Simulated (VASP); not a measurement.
# Si3N4 (Fd-3m) in VASP: relaxation of the atoms with LDA

Aim: the relaxation of the atoms of Si3N4 with LDA.

Everything below comes from runs of VASP 6.6.1. Logs are shortened: lines on timing, memory, paths and dates and some standing lists are left out, and cuts for length are marked.

## Step 1: The cell of the first run

It takes space group Fd-3m (No. 227, cubic). Conventional cell: a = 7.730 Å, b = 7.730 Å, c = 7.730 Å, α = 90.00°, β = 90.00°, γ = 90.00°. Within 2.5 Å of Si (site symmetry -3m) lie 6 N at 1.88 Å. Si (site symmetry -43m) has 4 N at 1.77 Å within 2.4 Å. N (site symmetry 3m) has 4 Si at 1.77 to 1.88 Å within 2.4 Å.

## Step 2: Relaxation of the atoms, LDA (strained cell)

File INCAR:

```
SYSTEM = Si3N4
PREC = Accurate
ENCUT = 520
EDIFF = 1E-6
ISMEAR = 0
SIGMA = 0.02
LREAL = .FALSE.
LASPH = .TRUE.
NELM = 100
ALGO = Normal
ISIF = 2
LWAVE = .FALSE.
LCHARG = .FALSE.
IBRION = 2
NSW = 60
EDIFFG = -0.002
```

File KPOINTS:

```
regular mesh
0
G
  6 6 6
  0 0 0
```

File POSCAR:

```
Si3N4
1.0
    0.0000000000      3.8649930439      3.8649930439
    3.8649930439      0.0000000000      3.8649930439
    3.8649930439      3.8649930439      0.0000000000
Si N
6 8
Direct
    0.6250000000      0.6250000000      0.1250000000
    0.6250000000      0.1250000000      0.6250000000
    0.1250000000      0.6250000000      0.6250000000
    0.6250000000      0.6250000000      0.6250000000
    0.2500000000      0.2500000000      0.2500000000
    0.0000000000      0.0000000000      0.0000000000
    0.8675723418      0.8675723418      0.8675723418
    0.8527170255      0.3824276582      0.3824276582
    0.3824276582      0.3824276582      0.8527170255
    0.3824276582      0.8527170255      0.3824276582
    0.8675723418      0.8675723418      0.3972829745
    0.8675723418      0.3972829745      0.8675723418
    0.3824276582      0.3824276582      0.3824276582
    0.3972829745      0.8675723418      0.8675723418
```

Potentials or basis: VASP PAW LDA potentials, release 64 (Si, N).

On the command line:

```
$ cat potpaw_LDA.64/Si/POTCAR potpaw_LDA.64/N/POTCAR > POTCAR
$ mpirun -np 1 vasp_std > vasp.out
```

OUTCAR:

```text
SYSTEM = Si3N4
   PREC = Accurate
   ENCUT = 520
   EDIFF = 1E-6
   ISMEAR = 0
   LREAL = .FALSE.
   LASPH = .TRUE.
   NELM = 100
   ISIF = 2
   IBRION = 2
   NSW = 60
   EDIFFG = -0.002

 ion  position               nearest neighbor table
   1  0.625  0.625  0.125-   7 1.88  13 1.88  10 1.88  12 1.88   8 1.88  14 1.88   4 2.73   2 2.73
                             3 2.73   4 2.73   2 2.73   3 2.73
   2  0.625  0.125  0.625-   7 1.88  13 1.88   9 1.88  11 1.88   8 1.88  14 1.88   4 2.73   1 2.73
                             1 2.73   3 2.73   4 2.73   3 2.73
   3  0.125  0.625  0.625-   7 1.88  13 1.88  10 1.88  11 1.88  12 1.88   9 1.88   4 2.73   1 2.73
                             2 2.73   1 2.73   2 2.73   4 2.73
   4  0.625  0.625  0.625-   8 1.88   9 1.88  10 1.88  11 1.88  12 1.88  14 1.88   1 2.73   2 2.73
                             3 2.73   1 2.73   2 2.73   3 2.73
   5  0.250  0.250  0.250-   8 1.77   9 1.77  10 1.77  13 1.77
   6  0.000  0.000  0.000-  11 1.77  12 1.77  14 1.77   7 1.77
   7  0.868  0.868  0.868-   6 1.77   2 1.88   3 1.88   1 1.88
   8  0.853  0.382  0.382-   5 1.77   4 1.88   1 1.88   2 1.88
   9  0.382  0.382  0.853-   5 1.77   4 1.88   2 1.88   3 1.88
  10  0.382  0.853  0.382-   5 1.77   4 1.88   1 1.88   3 1.88
  11  0.868  0.868  0.397-   6 1.77   4 1.88   2 1.88   3 1.88
  12  0.868  0.397  0.868-   6 1.77   4 1.88   1 1.88   3 1.88
  13  0.382  0.382  0.382-   5 1.77   2 1.88   3 1.88   1 1.88
  14  0.397  0.868  0.868-   6 1.77   4 1.88   1 1.88   2 1.88

  LATTYP: Found a face centered cubic cell.
 ALAT       =     7.7299860878

  Lattice vectors:

 A1 = (   0.0000000000,   3.8649930439,   3.8649930439)
 A2 = (   3.8649930439,   0.0000000000,   3.8649930439)
 A3 = (   3.8649930439,   3.8649930439,   0.0000000000)

Analysis of symmetry for initial positions (statically):
=====================================================================
 Subroutine PRICEL returns:
 Original cell was already a primitive cell.

 Routine SETGRP: Setting up the symmetry group for a
 face centered cubic supercell.

 Subroutine GETGRP returns: Found 48 space group operations
 (whereof 24 operations were pure point group operations)
 out of a pool of 48 trial point group operations.

The static configuration has the point symmetry T_d .
 The point group associated with its full space group is O_h .

Analysis of symmetry for dynamics (positions and initial velocities):
=====================================================================
 Subroutine PRICEL returns:
 Original cell was already a primitive cell.

 Routine SETGRP: Setting up the symmetry group for a
 face centered cubic supercell.

 Subroutine GETGRP returns: Found 48 space group operations
 (whereof 24 operations were pure point group operations)
 out of a pool of 48 trial point group operations.

The dynamic configuration has the point symmetry T_d .
[... 111 lines left out ...]
   LSORBIT =      F    spin-orbit coupling
   LASPH  =      T    aspherical Exc in radial PAW
   ENCUT  =  520.0 eV  38.22 Ry    6.18 a.u.  10.16 10.16 10.16*2*pi/ulx,y,z
   NELM   =    100;   NELMIN=  2; NELMDL= -5     # of ELM steps
   EDIFF  = 0.1E-05   stopping-criterion for ELM
   LREAL  =      F    real-space projection
   EDIFFG = -.2E-02   stopping-criterion for IOM
   NSW    =     60    number of steps for IOM
   IBRION =      2    ionic relax: 0-MD 1-quasi-New 2-CG
   NFREE  =      1    steps in history (QN), initial steepest desc. (CG)
   ISIF   =      2    stress and relaxation
   ISYM   =      2    0-nonsym 1-usesym 2-fastsym
   POTIM  = 0.5000    time-step for ionic-motion
   TEBEG  =    0.0;   TEEND  =   0.0 temperature during run
   PSTRESS=    0.0 pullay stress
   NELECT =      64.0000    total number of electrons
   NUPDOWN=      -1.0000    fix difference up-down
   EMIN   =  10.00;   EMAX   =-10.00  energy-range for DOS
   EFERMI =   0.00;   METHOD = LEGACY
   ISMEAR =     0;   SIGMA  =   0.02  broadening in eV -4-tet -1-fermi 0-gaus
   EFERMI_NEDOS =   21; number of points for ismear=-14 and -15
   IALGO  =     38    algorithm
   IMIX   =      4    mixing-type and parameters
     AMIX     =   0.40;   BMIX     =  1.00
     AMIX_MAG =   1.60;   BMIX_MAG =  1.00
  volume/ion in A,a.u.               =       8.25        55.66
  Fermi-wavevector in a.u.,A,eV,Ry     =   1.344754  2.541216 24.604269  1.808363
  Thomas-Fermi vector in A             =   2.472722
   LORBIT       =      0    0 simple, 1 ext, 2 COOP (PROOUT), +10 PAW based schemes
   GGA     = CA    functional components
   LHFCALC =     F    Hartree Fock is set to
   AEXX    =    0.0000 exact exchange contribution
   IVDW    =     0    specifies the selected vdW correction
   LEPSILON=     F    determine dielectric tensor
   LRPA    =     F    only Hartree local field effects (RPA)
 conjugate gradient relaxation of ions
 non-spin polarized calculation
 Gauss-broadening in eV      SIGMA  =   0.02
  energy-cutoff  :      520.00
  volume of cell :      115.47
 maximum number of plane-waves:      3138
 NGX is ok and might be reduce to    42

--------------------------------------- Ionic step        1  -------------------------------------------

 number of electron      64.0000004 magnetization

 Free energy of the ion-electron system (eV)
  ---------------------------------------------------
  ext. energy  EPLUGINS =         0.00000000
  ---------------------------------------------------
  free energy    TOTEN  =      -125.54163665 eV

  energy without entropy =     -125.54163665  energy(sigma->0) =     -125.54163665

------------------------ aborting loop because EDIFF is reached ----------------------------------------

  FORCE on cell =-STRESS in cart. coord.  units (eV):
  Direction    XX          YY          ZZ          XY          YZ          ZX
  --------------------------------------------------------------------------------------
  -------------------------------------------------------------------------------------
  Total       -2.9417372     -2.9417372     -2.9417372     -0.0000000      0.0000000      0.0000000
  in kB      -40.8167393    -40.8167393    -40.8167393     -0.0000000      0.0000000      0.0000000
  external PRESSURE =     -40.8167393 kB  Pullay stress =       0.0000000 kB
[... 83 lines left out ...]
--------------------------------------- Ionic step        3  -------------------------------------------

 number of electron      64.0000003 magnetization

 Free energy of the ion-electron system (eV)
  ---------------------------------------------------
  ext. energy  EPLUGINS =         0.00000000
  ---------------------------------------------------
  free energy    TOTEN  =      -125.54178175 eV

  energy without entropy =     -125.54178175  energy(sigma->0) =     -125.54178175

 E-fermi :   9.3882     XC(G=0): -12.6013

 val. band max:        9.2872449752   @ k =  -0.1667   0.1667   0.0000
 cond. band min:      12.5771683583   @ k =   0.0000   0.0000   0.0000
 fundamental gap:      3.2899233831
 Fermi energy:         9.3882190688

 k-point     1 :       0.0000    0.0000    0.0000
  band No.  band energies     occupation
      1      -9.5745      2.00000
      2      -6.1487      2.00000
      3      -5.1845      2.00000
      4      -5.1845      2.00000
      5      -5.1845      2.00000
      6      -4.1631      2.00000
[... 718 lines left out ...]
  FREE ENERGIE OF THE ION-ELECTRON SYSTEM (eV)
  ---------------------------------------------------
  free  energy   TOTEN  =      -125.5417817506 eV

  energy  without entropy=     -125.5417817506  energy(sigma->0) =     -125.54178175

 reached required accuracy - stopping structural energy minimisation
```

Wall time 2.9 min (1 thread of AMD EPYC (Zen 3), shared host); peak memory 0.2 GiB.

What came out:

| Item | Value |
| --- | --- |
| Free energy | -125.5418 eV |
| Energy gained by relaxing | 0.0 meV/atom |
| Ionic steps | 3 |
| Pressure after relaxing | -4.1 GPa |
| Band gap on the k mesh | 3.29 eV (least direct gap 3.33 eV) |

The path:
| step | energy change (eV) | largest force (eV/Å) | pressure (GPa) |
| --- | --- | --- | --- |
| 1 | 0.0000 | 0.0411 | -4.08 |
| 2 | 0.0001 | 0.0529 | -4.01 |
| 3 | -0.0001 | 0.0003 | -4.05 |

Final structure:
```
Si N
1.0
     0.00000    3.86499    3.86499
     3.86499    0.00000    3.86499
     3.86499    3.86499    0.00000
Si N
6 8
Direct
  0.62500 0.62500 0.12500
  0.62500 0.12500 0.62500
  0.12500 0.62500 0.62500
  0.62500 0.62500 0.62500
  0.25000 0.25000 0.25000
  0.00000 0.00000 0.00000
  0.86751 0.86751 0.86751
  0.85252 0.38249 0.38249
  0.38249 0.38249 0.85252
  0.38249 0.85252 0.38249
  0.86751 0.86751 0.39748
  0.86751 0.39748 0.86751
  0.38249 0.38249 0.38249
  0.39748 0.86751 0.86751
```

Caveat: the cell differs from its parent crystal (strained cell).
